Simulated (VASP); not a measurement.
# KYSi4 (P4_2/mmc) in VASP: relaxation of cell and atoms with PBE+D3(BJ)

Aim: the relaxation of cell and atoms of KYSi4 with PBE+D3(BJ).

All numbers are computed with VASP 6.6.1; they aren't measurements. Logs are shortened: lines on timing, memory, paths and dates and some standing lists are left out, and cuts for length are marked.

## 1. The cell of the first run

It takes space group P4_2/mmc (No. 131, tetragonal). The conventional cell has a = 4.201 Å, b = 4.201 Å, c = 13.686 Å, α = 90.00°, β = 90.00°, γ = 90.00°. Within 4.3 Å of K (site symmetry mmm) lie 12 Si at 3.11 to 3.21 Å and 4 Y at 4.01 Å and 4 K at 4.20 Å. Y (site symmetry -4m2) has 12 Si at 3.05 to 3.18 Å and 4 K at 4.01 Å and 4 Y at 4.20 Å within 4.3 Å. Within 3.3 Å of Si (site symmetry 2mm) lie 3 Si at 2.36 to 2.42 Å and 2 Y at 3.05 Å and 4 K at 3.21 Å. Si (site symmetry 2mm) has 3 Si at 2.26 to 2.36 Å and 2 K at 3.11 Å and 4 Y at 3.18 Å within 3.2 Å.

## 2. Relaxation of cell and atoms, PBE+D3(BJ)

INCAR reads:

```
SYSTEM = KYSi4
PREC = Accurate
ENCUT = 600
EDIFF = 1E-6
ISMEAR = 0
SIGMA = 0.1
LREAL = .FALSE.
LASPH = .TRUE.
NELM = 100
ALGO = Normal
ISIF = 3
LWAVE = .FALSE.
LCHARG = .FALSE.
GGA = PE
IVDW = 12
IBRION = 2
NSW = 90
EDIFFG = -0.04
```

KPOINTS reads:

```
regular mesh
0
G
  4 4 2
  0 0 0
```

POSCAR reads:

```
KYSi4
1.0
    4.2006422687      0.0000000000      0.0000000000
    0.0000000000      4.2006422687      0.0000000000
    0.0000000000      0.0000000000     13.6855914386
K Y Si
2 2 8
Direct
    0.0000000000      0.5000000000      0.0000000000
    0.5000000000      0.0000000000      0.5000000000
    0.0000000000      0.0000000000      0.2500000000
    0.0000000000      0.0000000000      0.7500000000
    0.5000000000      0.0000000000      0.0882814311
    0.0000000000      0.5000000000      0.5882814311
    0.0000000000      0.5000000000      0.4117185689
    0.5000000000      0.0000000000      0.9117185689
    0.5000000000      0.5000000000      0.3326168291
    0.5000000000      0.5000000000      0.8326168291
    0.5000000000      0.5000000000      0.1673831709
    0.5000000000      0.5000000000      0.6673831709
```

Potentials or basis: VASP PAW PBE potentials, release 64 (K_sv, Y_sv, Si).

Launch:

```bash
$ cat potpaw_PBE.64/K_sv/POTCAR potpaw_PBE.64/Y_sv/POTCAR potpaw_PBE.64/Si/POTCAR > POTCAR
$ mpirun -np 1 vasp_std > vasp.out
```

OUTCAR:

```text
SYSTEM = KYSi4
   PREC = Accurate
   ENCUT = 600
   EDIFF = 1E-6
   ISMEAR = 0
   LREAL = .FALSE.
   LASPH = .TRUE.
   NELM = 100
   ISIF = 3
   GGA = PE
   IVDW = 12
   IBRION = 2
   NSW = 90
   EDIFFG = -0.04
 IVDW          = 12

 ion  position               nearest neighbor table
   1  0.000  0.500  0.000-  10 3.11  11 3.11  10 3.11  11 3.11   5 3.21   8 3.21   5 3.21   8 3.21
                             5 3.21   8 3.21   5 3.21   8 3.21   3 4.01   4 4.01   3 4.01   4 4.01
   2  0.500  0.000  0.500-   9 3.11  12 3.11   9 3.11  12 3.11   6 3.21   7 3.21   6 3.21   7 3.21
                             6 3.21   7 3.21   6 3.21   7 3.21   3 4.01   4 4.01   3 4.01   4 4.01
   3  0.000  0.000  0.250-   5 3.05   7 3.05   7 3.05   5 3.05   9 3.18   9 3.18  11 3.18  11 3.18
                             9 3.18  11 3.18   9 3.18  11 3.18   2 4.01   1 4.01   2 4.01   1 4.01
   4  0.000  0.000  0.750-   6 3.05   8 3.05   6 3.05   8 3.05  10 3.18  10 3.18  12 3.18  12 3.18
                            10 3.18  12 3.18  10 3.18  12 3.18   2 4.01   1 4.01   2 4.01   1 4.01
   5  0.500  0.000  0.088-  11 2.36  11 2.36   8 2.42   3 3.05   3 3.05   1 3.21   1 3.21   1 3.21
                             1 3.21
   6  0.000  0.500  0.588-  12 2.36  12 2.36   7 2.42   4 3.05   4 3.05   2 3.21   2 3.21   2 3.21
                             2 3.21
   7  0.000  0.500  0.412-   9 2.36   9 2.36   6 2.42   3 3.05   3 3.05   2 3.21   2 3.21   2 3.21
                             2 3.21
   8  0.500  0.000  0.912-  10 2.36  10 2.36   5 2.42   4 3.05   4 3.05   1 3.21   1 3.21   1 3.21
                             1 3.21
   9  0.500  0.500  0.333-  11 2.26   7 2.36   7 2.36   2 3.11   2 3.11   3 3.18   3 3.18   3 3.18
                             3 3.18
  10  0.500  0.500  0.833-  12 2.26   8 2.36   8 2.36   1 3.11   1 3.11   4 3.18   4 3.18   4 3.18
                             4 3.18
  11  0.500  0.500  0.167-   9 2.26   5 2.36   5 2.36   1 3.11   1 3.11   3 3.18   3 3.18   3 3.18
                             3 3.18
  12  0.500  0.500  0.667-  10 2.26   6 2.36   6 2.36   2 3.11   2 3.11   4 3.18   4 3.18   4 3.18
                             4 3.18

  LATTYP: Found a simple tetragonal cell.
 ALAT       =     4.2006422687
 C/A-ratio  =     3.2579759387

  Lattice vectors:

 A1 = (   4.2006422687,   0.0000000000,   0.0000000000)
 A2 = (   0.0000000000,   4.2006422687,   0.0000000000)
 A3 = (   0.0000000000,   0.0000000000,  13.6855914386)

Analysis of symmetry for initial positions (statically):
=====================================================================
 Subroutine PRICEL returns:
 Original cell was already a primitive cell.

 Routine SETGRP: Setting up the symmetry group for a
 simple tetragonal supercell.

 Subroutine GETGRP returns: Found 16 space group operations
 (whereof  8 operations were pure point group operations)
 out of a pool of 16 trial point group operations.

The static configuration has the point symmetry D_2h.
 The point group associated with its full space group is D_4h.

Analysis of symmetry for dynamics (positions and initial velocities):
=====================================================================
 Subroutine PRICEL returns:
 Original cell was already a primitive cell.

 Routine SETGRP: Setting up the symmetry group for a
 simple tetragonal supercell.

 Subroutine GETGRP returns: Found 16 space group operations
 (whereof  8 operations were pure point group operations)
 out of a pool of 16 trial point group operations.

The dynamic configuration has the point symmetry D_2h.
 The point group associated with its full space group is D_4h.

 Subroutine INISYM returns: Found 16 space group operations
 (whereof  8 operations are pure point group operations),
 and found     1 'primitive' translations

----------------------------------------------------------------------------------------

                                     Primitive cell

  volume of cell :     241.4877

  direct lattice vectors                    reciprocal lattice vectors
     4.200642269  0.000000000  0.000000000     0.238058834  0.000000000  0.000000000
     0.000000000  4.200642269  0.000000000     0.000000000  0.238058834  0.000000000
     0.000000000  0.000000000 13.685591439     0.000000000  0.000000000  0.073069549

  length of vectors
     4.200642269  4.200642269 13.685591439     0.238058834  0.238058834  0.073069549

  position of ions in fractional coordinates (direct lattice)
     0.000000000  0.500000000  0.000000000
     0.500000000  0.000000000  0.500000000
     0.000000000  0.000000000  0.250000000
     0.000000000  0.000000000  0.750000000
     0.500000000  0.000000000  0.088281431
     0.000000000  0.500000000  0.588281431
     0.000000000  0.500000000  0.411718569
     0.500000000  0.000000000  0.911718569
     0.500000000  0.500000000  0.332616829
     0.500000000  0.500000000  0.832616829
     0.500000000  0.500000000  0.167383171
     0.500000000  0.500000000  0.667383171

  ion indices of the primitive-cell ions
   primitive index   ion index
                 1           1
                 2           2
                 3           3
                 4           4
                 5           5
                 6           6
                 7           7
                 8           8
                 9           9
                10          10
                11          11
                12          12

----------------------------------------------------------------------------------------

 KPOINTS: regular mesh

Automatic generation of k-mesh.
 Grid dimensions read from file:
 generate k-points for:    4    4    2

 Generating k-lattice:

  Cartesian coordinates                     Fractional coordinates (reciprocal lattice)
     0.059514708  0.000000000  0.000000000     0.250000000  0.000000000  0.000000000
     0.000000000  0.059514708  0.000000000     0.000000000  0.250000000  0.000000000
     0.000000000  0.000000000  0.036534775     0.000000000  0.000000000  0.500000000

  Length of vectors
     0.059514708  0.059514708  0.036534775

  Shift w.r.t. Gamma in fractional coordinates (k-lattice)
     0.000000000  0.000000000  0.000000000

 Subroutine IBZKPT returns following result:
 ===========================================

 Found     12 irreducible k-points:

 Following reciprocal coordinates:
            Coordinates               Weight
  0.000000  0.000000  0.000000      1.000000
  0.250000  0.000000  0.000000      4.000000
  0.500000  0.000000  0.000000      2.000000
  0.250000  0.250000  0.000000      4.000000
  0.500000  0.250000  0.000000      4.000000
  0.500000  0.500000  0.000000      1.000000
  0.000000  0.000000  0.500000      1.000000
  0.250000  0.000000  0.500000      4.000000
  0.500000  0.000000  0.500000      2.000000
  0.250000  0.250000  0.500000      4.000000
  0.500000  0.250000  0.500000      4.000000
  0.500000  0.500000  0.500000      1.000000
   k-points           NKPTS =     12   k-points in BZ     NKDIM =     12   number of bands    NBANDS=     43
   number of dos      NEDOS =    301   number of ions     NIONS =     12
   total plane-waves  NPLWV = 145152
   dimension x,y,z NGX =    36 NGY =   36 NGZ =  112
   dimension x,y,z NGXF=    72 NGYF=   72 NGZF=  224
   ions per type =               2   2   8
   NGX,Y,Z   is equivalent  to a cutoff of  14.25, 14.25, 13.61 a.u.
   NGXF,Y,Z  is equivalent  to a cutoff of  28.49, 28.49, 27.21 a.u.
 SYSTEM =  KYSi4
   PREC   = accura    normal or accurate (medium, high low for compatibility)
   ISTART =      0    job   : 0-new  1-cont  2-samecut
   ICHARG =      2    charge: 1-file 2-atom 10-const
   ISPIN  =      1    spin polarized calculation?
   LNONCOLLINEAR =      F non collinear calculations
   LSORBIT =      F    spin-orbit coupling
   LASPH  =      T    aspherical Exc in radial PAW
   ENCUT  =  600.0 eV  44.10 Ry    6.64 a.u.   8.39  8.39 27.33*2*pi/ulx,y,z
   NELM   =    100;   NELMIN=  2; NELMDL= -5     # of ELM steps
   EDIFF  = 0.1E-05   stopping-criterion for ELM
   LREAL  =      F    real-space projection
   EDIFFG = -.4E-01   stopping-criterion for IOM
   NSW    =     90    number of steps for IOM
   IBRION =      2    ionic relax: 0-MD 1-quasi-New 2-CG
   NFREE  =      1    steps in history (QN), initial steepest desc. (CG)
   ISIF   =      3    stress and relaxation
   ISYM   =      2    0-nonsym 1-usesym 2-fastsym
   POTIM  = 0.5000    time-step for ionic-motion
   TEBEG  =    0.0;   TEEND  =   0.0 temperature during run
   PSTRESS=    0.0 pullay stress
   NELECT =      72.0000    total number of electrons
   NUPDOWN=      -1.0000    fix difference up-down
   EMIN   =  10.00;   EMAX   =-10.00  energy-range for DOS
   EFERMI =   0.00;   METHOD = LEGACY
   ISMEAR =     0;   SIGMA  =   0.10  broadening in eV -4-tet -1-fermi 0-gaus
   EFERMI_NEDOS =   21; number of points for ismear=-14 and -15
   IALGO  =     38    algorithm
   IMIX   =      4    mixing-type and parameters
     AMIX     =   0.40;   BMIX     =  1.00
     AMIX_MAG =   1.60;   BMIX_MAG =  1.00
  volume/ion in A,a.u.               =      20.12       135.80
  Fermi-wavevector in a.u.,A,eV,Ry     =   1.093673  2.066742 16.274198  1.196120
  Thomas-Fermi vector in A             =   2.229963
   LORBIT       =      0    0 simple, 1 ext, 2 COOP (PROOUT), +10 PAW based schemes
   GGA     = PE    functional components
   LHFCALC =     F    Hartree Fock is set to
   AEXX    =    0.0000 exact exchange contribution
   IVDW    =    12    specifies the selected vdW correction
   LEPSILON=     F    determine dielectric tensor
   LRPA    =     F    only Hartree local field effects (RPA)
 conjugate gradient relaxation of ions
 non-spin polarized calculation
 Gauss-broadening in eV      SIGMA  =   0.10
  energy-cutoff  :      600.00
  volume of cell :      241.49
 maximum number of plane-waves:      8118
 NGX is ok and might be reduce to    36

--------------------------------------- Ionic step        1  -------------------------------------------

 number of electron      72.0000001 magnetization

 Free energy of the ion-electron system (eV)
  ---------------------------------------------------
  ext. energy  EPLUGINS =         0.00000000
  ---------------------------------------------------
  free energy    TOTEN  =       -60.29799050 eV

  energy without entropy =      -60.27058363  energy(sigma->0) =      -60.28428706

 E-fermi :   5.7002     XC(G=0): -10.0011

 val. band max:        5.6900595303   @ k =   0.2500   0.0000   0.0000
 cond. band min:       5.7008231339   @ k =   0.5000   0.0000   0.0000
 fundamental gap:      0.0107636037
 Fermi energy:         5.7002356550

 k-point     1 :       0.0000    0.0000    0.0000
  band No.  band energies     occupation
      1     -36.8938      2.00000
      2     -36.8938      2.00000
      3     -24.1634      2.00000
      4     -24.1633      2.00000
      5     -16.9110      2.00000
      6     -16.9110      2.00000
[... 688 lines left out ...]
  energy  without entropy=      -64.5659329265  energy(sigma->0) =      -64.57983944

--------------------------------------- Ionic step        4  -------------------------------------------

 number of electron      72.0000001 magnetization

 Free energy of the ion-electron system (eV)
  ---------------------------------------------------
  ext. energy  EPLUGINS =         0.00000000
  ---------------------------------------------------
  free energy    TOTEN  =       -60.36196781 eV

  energy without entropy =      -60.33380087  energy(sigma->0) =      -60.34788434

 E-fermi :   5.6027     XC(G=0):  -9.9481

 val. band max:        5.5975690711   @ k =   0.5000   0.0000   0.5000
 cond. band min:       5.7390029639   @ k =   0.2500   0.0000   0.5000
 fundamental gap:      0.1414338928
 Fermi energy:         5.6027226980

 k-point     1 :       0.0000    0.0000    0.0000
  band No.  band energies     occupation
      1     -37.0428      2.00000
      2     -37.0428      2.00000
      3     -24.2767      2.00000
      4     -24.2766      2.00000
      5     -17.0563      2.00000
      6     -17.0563      2.00000
[... 584 lines left out ...]
  FREE ENERGIE OF THE ION-ELECTRON SYSTEM (eV)
  ---------------------------------------------------
  free  energy   TOTEN  =       -64.5952167585 eV

  energy  without entropy=      -64.5670498142  energy(sigma->0) =      -64.58113329

 reached required accuracy - stopping structural energy minimisation
```

Wall time 8 min (1 thread of Intel Xeon Platinum 8124M at 3.00GHz (Skylake/Cascade Lake), shared host); peak memory 0.49 GiB.

What came out:

| Property | Result |
| --- | --- |
| Free energy | -64.5952 eV |
| Relaxed volume | 20.37 Å³/atom |
| Relaxed cell | a = 4.230 Å, b = 4.230 Å, c = 13.660 Å, α = 90.00°, β = 90.00°, γ = 90.00° |
| Space group after relaxing (to 0.1 Å) | P4_2/mmc (No. 131) |
| Energy gained by relaxing | 0.9 meV/atom |
| Ionic steps | 4 |
| Pressure after relaxing | 0.0 GPa |
| Largest force after relaxing | 0.033 eV/Å |
| Band gap on the k mesh | zero (bands 36 and 37 overlap by 0.47 eV) |
| Dispersion energy per atom | -0.353 eV |

Forces on the atoms (eV/Å):
```
K    0.000  0.000  0.000
K    0.000  0.000  0.000
Y    0.000  0.000  0.000
Y    0.000  0.000  0.000
Si   0.000  0.000  0.025
Si   0.000  0.000  0.025
Si   0.000  0.000 -0.025
Si   0.000  0.000 -0.025
Si   0.000  0.000  0.033
Si   0.000  0.000  0.033
Si   0.000  0.000 -0.033
Si   0.000  0.000 -0.033
```

The path:
```csv
step,energy change (eV),largest force (eV/Å),pressure (GPa),volume (Å³)
1,0.0000,0.0643,0.68,241.49
2,-0.0094,0.0561,-0.08,244.48
3,-0.0094,0.0573,-0.09,244.54
4,-0.0109,0.0329,-0.01,244.44
```

Final structure:
```cif
data_structure
_symmetry_space_group_name_H-M 'P 1'
_symmetry_Int_Tables_number 1
_cell_length_a 4.2302
_cell_length_b 4.2302
_cell_length_c 13.6598
_cell_angle_alpha 90.000
_cell_angle_beta 90.000
_cell_angle_gamma 90.000
_cell_volume 244.44
loop_
_atom_site_label
_atom_site_type_symbol
_atom_site_fract_x
_atom_site_fract_y
_atom_site_fract_z
_atom_site_occupancy
K1 K 0.00000 0.50000 0.00000 1
K2 K 0.50000 0.00000 0.50000 1
Y1 Y 0.00000 0.00000 0.25000 1
Y2 Y 0.00000 0.00000 0.75000 1
Si1 Si 0.50000 0.00000 0.08848 1
Si2 Si 0.00000 0.50000 0.58848 1
Si3 Si 0.00000 0.50000 0.41152 1
Si4 Si 0.50000 0.00000 0.91152 1
Si5 Si 0.50000 0.50000 0.33249 1
Si6 Si 0.50000 0.50000 0.83249 1
Si7 Si 0.50000 0.50000 0.16751 1
Si8 Si 0.50000 0.50000 0.66751 1
```

Caveat: the k points lie up to 0.37 Å⁻¹ apart in the final cell.

The gap in the log of VASP goes by the Fermi energy; the results here count the filled bands.